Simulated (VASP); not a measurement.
# Mo (Im-3m) in VASP: notebook

Mo is run at these levels: PBE+D3(BJ); tasks: single point, relaxation of cell and atoms.

Everything below comes from runs of VASP 6.6.1. Logs are shortened: lines on timing, memory, paths and dates and some standing lists are left out, and cuts for length are marked.

### Step 1. The cell of the first run

The structure is cubic, space group Im-3m (No. 229). The conventional cell has a = 3.130 Å, b = 3.130 Å, c = 3.130 Å, α = 90.00°, β = 90.00°, γ = 90.00°. Within 3.6 Å of Mo (site symmetry m-3m) lie 14 Mo at 2.71 to 3.13 Å.

### Step 2. Single point, PBE+D3(BJ)

INCAR reads:

```
  ALGO = Normal
  EDIFF = 1E-6
  ENCUT = 500
  GGA = PE
  GGA_COMPAT = False
  ISIF = 2
  ISMEAR = 0
  IVDW = 12
  LASPH = True
  LCHARG = True
  LELF = True
  LREAL = False
  LVHAR = True
  LWAVE = False
  NBANDS = 13
  NELM = 120
  PREC = Accurate
  SIGMA = 0.1
```

KPOINTS reads:

```
k-points
0
Gamma
  18 18 18
```

POSCAR reads:

```
Mo
1.0
   -1.5650994389      1.5650994389      1.5650994389
    1.5650994389     -1.5650994389      1.5650994389
    1.5650994389      1.5650994389     -1.5650994389
Mo
1
Direct
    0.0000000000      0.0000000000      0.0000000000
```

Potentials or basis: VASP PAW PBE potentials, release 64 (Mo_sv).

Command:

```bash
$ cat potpaw_PBE.64/Mo_sv/POTCAR > POTCAR
$ mpirun -np 1 vasp_std > vasp.out
```

OUTCAR:

```text
EDIFF = 1E-6
   ENCUT = 500
   GGA = PE
   ISIF = 2
   ISMEAR = 0
   IVDW = 12
   LASPH = True
   LREAL = False
   NELM = 120
   PREC = Accurate
 IVDW          = 12

 ion  position               nearest neighbor table
   1  0.000  0.000  0.000-

  LATTYP: Found a body centered cubic cell.
 ALAT       =     3.1301988778

  Lattice vectors:

 A1 = (  -1.5650994389,   1.5650994389,   1.5650994389)
 A2 = (   1.5650994389,  -1.5650994389,   1.5650994389)
 A3 = (   1.5650994389,   1.5650994389,  -1.5650994389)

Analysis of symmetry for initial positions (statically):
=====================================================================
 Subroutine PRICEL returns:
 Original cell was already a primitive cell.

 Routine SETGRP: Setting up the symmetry group for a
 body centered cubic supercell.

 Subroutine GETGRP returns: Found 48 space group operations
 (whereof 48 operations were pure point group operations)
 out of a pool of 48 trial point group operations.

The static configuration has the point symmetry O_h .

Analysis of symmetry for dynamics (positions and initial velocities):
=====================================================================
 Subroutine PRICEL returns:
 Original cell was already a primitive cell.

 Routine SETGRP: Setting up the symmetry group for a
 body centered cubic supercell.

 Subroutine GETGRP returns: Found 48 space group operations
 (whereof 48 operations were pure point group operations)
 out of a pool of 48 trial point group operations.

The dynamic configuration has the point symmetry O_h .

 Subroutine INISYM returns: Found 48 space group operations
 (whereof 48 operations are pure point group operations),
 and found     1 'primitive' translations

----------------------------------------------------------------------------------------

                                     Primitive cell

  volume of cell :      15.3351

  direct lattice vectors                    reciprocal lattice vectors
    -1.565099439  1.565099439  1.565099439     0.000000000  0.319468519  0.319468519
     1.565099439 -1.565099439  1.565099439     0.319468519  0.000000000  0.319468519
     1.565099439  1.565099439 -1.565099439     0.319468519  0.319468519  0.000000000

  length of vectors
     2.710831747  2.710831747  2.710831747     0.451796712  0.451796712  0.451796712

[... 83 lines left out ...]
   NFREE  =      0    steps in history (QN), initial steepest desc. (CG)
   ISIF   =      2    stress and relaxation
   ISYM   =      2    0-nonsym 1-usesym 2-fastsym
   POTIM  = 0.5000    time-step for ionic-motion
   TEBEG  =    0.0;   TEEND  =   0.0 temperature during run
   PSTRESS=    0.0 pullay stress
   NELECT =      14.0000    total number of electrons
   NUPDOWN=      -1.0000    fix difference up-down
   EMIN   =  10.00;   EMAX   =-10.00  energy-range for DOS
   EFERMI =   0.00;   METHOD = LEGACY
   ISMEAR =     0;   SIGMA  =   0.10  broadening in eV -4-tet -1-fermi 0-gaus
   EFERMI_NEDOS =   21; number of points for ismear=-14 and -15
   IALGO  =     38    algorithm
   IMIX   =      4    mixing-type and parameters
     AMIX     =   0.40;   BMIX     =  1.00
     AMIX_MAG =   1.60;   BMIX_MAG =  1.00
  volume/ion in A,a.u.               =      15.34       103.49
  Fermi-wavevector in a.u.,A,eV,Ry     =   1.588140  3.001150 34.316480  2.522190
  Thomas-Fermi vector in A             =   2.687190
   LORBIT       =      0    0 simple, 1 ext, 2 COOP (PROOUT), +10 PAW based schemes
   GGA     = PE    functional components
   LHFCALC =     F    Hartree Fock is set to
   AEXX    =    0.0000 exact exchange contribution
   IVDW    =    12    specifies the selected vdW correction
   LEPSILON=     F    determine dielectric tensor
   LRPA    =     F    only Hartree local field effects (RPA)
 non-spin polarized calculation
 Gauss-broadening in eV      SIGMA  =   0.10
  energy-cutoff  :      500.00
  volume of cell :       15.34
 maximum number of plane-waves:       402
   NGX =  9   NGY =  9   NGZ =  9

 number of electron      13.9999998 magnetization

 Free energy of the ion-electron system (eV)
  ---------------------------------------------------
  ext. energy  EPLUGINS =         0.00000000
  ---------------------------------------------------
  free energy    TOTEN  =       -10.92236049 eV

  energy without entropy =      -10.92005239  energy(sigma->0) =      -10.92120644

 E-fermi :  12.9295     XC(G=0): -13.4990

 val. band max:       12.9237796199   @ k =  -0.3889   0.4444   0.2778
 cond. band min:      12.9442023692   @ k =   0.3889   0.1111  -0.0000
 fundamental gap:      0.0204227493
 Fermi energy:        12.9294867377

 k-point     1 :       0.0000    0.0000    0.0000
  band No.  band energies     occupation
      1     -48.3799      2.00000
      2     -21.6005      2.00000
      3     -21.6005      2.00000
      4     -21.6005      2.00000
      5       5.6066      2.00000
      6      11.5029      2.00000
      7      11.5029      2.00000
      8      11.5029      2.00000
      9      14.6007      0.00000
     10      14.6007      0.00000
     11      27.7649      0.00000
     12      27.7649      0.00000
     13      27.7649      0.00000
[... 354 lines left out ...]
  band No.  band energies     occupation
      1     -48.0938      2.00000
      2     -22.9953      2.00000
      3     -22.1149      2.00000
      4     -21.6781      2.00000
      5       7.8891      2.00000
      6       9.5744      2.00000
      7      12.9442      0.83514
      8      14.5089      0.00000
      9      15.6842      0.00000
     10      18.4411      0.00000
     11      24.8803      0.00000
     12      25.7886      0.00000
     13      30.1710      0.00000

 [... further k-points ...]

------------------------ aborting loop because EDIFF is reached ----------------------------------------

 Edisp (eV)   -0.72828

 E8    (eV) :    -0.3433

  FORCE on cell =-STRESS in cart. coord.  units (eV):
  Direction    XX          YY          ZZ          XY          YZ          ZX
  --------------------------------------------------------------------------------------
  -------------------------------------------------------------------------------------
  Total       0.05887     0.05887     0.05887     0.00000    -0.00000     0.00000
  in kB       6.15025     6.15025     6.15025     0.00000    -0.00000     0.00000
  external pressure =        6.15 kB  Pullay stress =        0.00 kB

 VOLUME and BASIS-vectors are now :
 -----------------------------------------------------------------------------
  energy-cutoff  :      500.00
  volume of cell :       15.34
      direct lattice vectors                 reciprocal lattice vectors
    -1.565099439  1.565099439  1.565099439     0.000000000  0.319468519  0.319468519
     1.565099439 -1.565099439  1.565099439     0.319468519  0.000000000  0.319468519
     1.565099439  1.565099439 -1.565099439     0.319468519  0.319468519  0.000000000

 POSITION                                       TOTAL-FORCE (eV/Angst)
 -----------------------------------------------------------------------------------
      0.00000      0.00000      0.00000        -0.000000      0.000000     -0.000000
 -----------------------------------------------------------------------------------
    total drift:                                0.000000     -0.000000      0.000000

  FREE ENERGIE OF THE ION-ELECTRON SYSTEM (eV)
  ---------------------------------------------------
  free  energy   TOTEN  =       -11.6506438957 eV

  energy  without entropy=      -11.6483357980  energy(sigma->0) =      -11.64948985
```

stdout:

```text
POSCAR found type information on POSCAR Mo
 POSCAR found :  1 types and       1 ions
 scaLAPACK will be used
 LDA part: xc-table for (Slater+PW92), standard interpolation
 POSCAR, INCAR and KPOINTS ok, starting setup
 FFT: planning ... GRIDC
 FFT: planning ... GRID_SOFT
 FFT: planning ... GRID
 WAVECAR not read
 entering main loop
```

It took 21 s on 1 thread of Intel Xeon 8481C, shared host; peak memory 0.16 GiB.

Results:

```yaml
Free_energy: -11.6506 eV
Pressure: 0.6 GPa
Band_gap_on_the_k_mesh: zero (bands 7 and 8 overlap by 5.49 eV)
Dispersion_energy_per_atom: -0.728 eV
```

### Step 3. Relaxation of cell and atoms, PBE+D3(BJ)

This run uses another cell than the first one, of 15.58 Å³/atom.

INCAR reads:

```
PREC     = Accurate       # precision mode
ENCUT    = 500            # plane-wave cutoff, eV
EDIFF    = 1E-7           # SCF threshold, eV
ISMEAR   = 0              # smearing method
SIGMA    = 0.1            # smearing width, eV
LREAL    = F              # projectors in reciprocal space
LASPH    = T              # aspherical terms in the spheres
NELM     = 120            # most SCF steps
ALGO     = Normal         # electronic algorithm
ISIF     = 3              # what is computed and relaxed
LWAVE    = F              # write WAVECAR
LCHARG   = F              # write CHGCAR
GGA      = PE             # functional
IVDW     = 12             # dispersion correction
IBRION   = 2              # ionic algorithm
NSW      = 100            # ionic steps
EDIFFG   = -0.002         # ionic threshold
GGA_COMPAT= F            
NELMIN   = 4
```

KPOINTS reads:

```
regular mesh
0
Gamma
  18 18 18
```

POSCAR reads:

```
Mo
1.0
   -1.5734150000      1.5734150000      1.5734150000
    1.5734150000     -1.5734150000      1.5734150000
    1.5734150000      1.5734150000     -1.5734150000
Mo
1
Direct
    0.0000000000      0.0000000000      0.0000000000
```

Potentials or basis: VASP PAW PBE potentials, release 64 (Mo_sv).

Command:

```bash
$ cat potpaw_PBE.64/Mo_sv/POTCAR > POTCAR
$ mpirun -np 1 vasp_std > vasp.out
```

Wall time 85 s (1 thread of Intel Xeon 8481C, shared host); peak memory 0.16 GiB.

Results (log left out):

```
Free energy                           : -11.6508 eV
Relaxed volume                        : 15.37 Å³/atom
Relaxed cell                          : a = 2.713 Å, b = 2.713 Å, c = 2.713 Å, α = 109.47°, β = 109.47°, γ = 109.47°
Space group after relaxing (to 0.1 Å) : Im-3m (No. 229)
Energy gained by relaxing             : 2.5 meV/atom
Ionic steps                           : 6
Pressure after relaxing               : 0.0 GPa
Band gap on the k mesh                : zero (bands 7 and 8 overlap by 5.47 eV)
Dispersion energy per atom            : -0.727 eV
```

The path:
```
step  energy change (eV)  largest force (eV/Å)  pressure (GPa)  volume (Å³)
   1              0.0000                0.0000           -3.69        15.58
   2              0.0180                0.0000           11.69        14.78
   3             -0.0025                0.0000           -0.05        15.37
   4             -0.0025                0.0000            0.03        15.37
   5             -0.0025                0.0000           -0.06        15.37
   6             -0.0025                0.0000            0.00        15.37
```

Final structure:
```yaml
crystal:
  lattice:
    - [-1.56624, 1.56624, 1.56624]
    - [1.56624, -1.56624, 1.56624]
    - [1.56624, 1.56624, -1.56624]
  atoms:
    - { symbol: Mo, position: [0.00000, 0.00000, 0.00000] }
```

Levels at points of the mesh, in eV from the Fermi level:
```tsv
k point	band 4	band 5	band 6	band 7	band 8	band 9	band 10	band 11
(0.00, 0.00, 0.00)	-34.53	-7.32	-1.42	-1.42	-1.42	1.67	1.67	14.83
(0.50, 0.00, 0.00)	-34.55	-5.45	-3.51	1.67	1.71	2.35	4.84	11.97
(0.50, 0.50, 0.50)	-35.55	-5.60	-5.60	4.05	4.05	4.05	9.17	9.17
```

The gap in the log of VASP goes by the Fermi energy; the results here count the filled bands.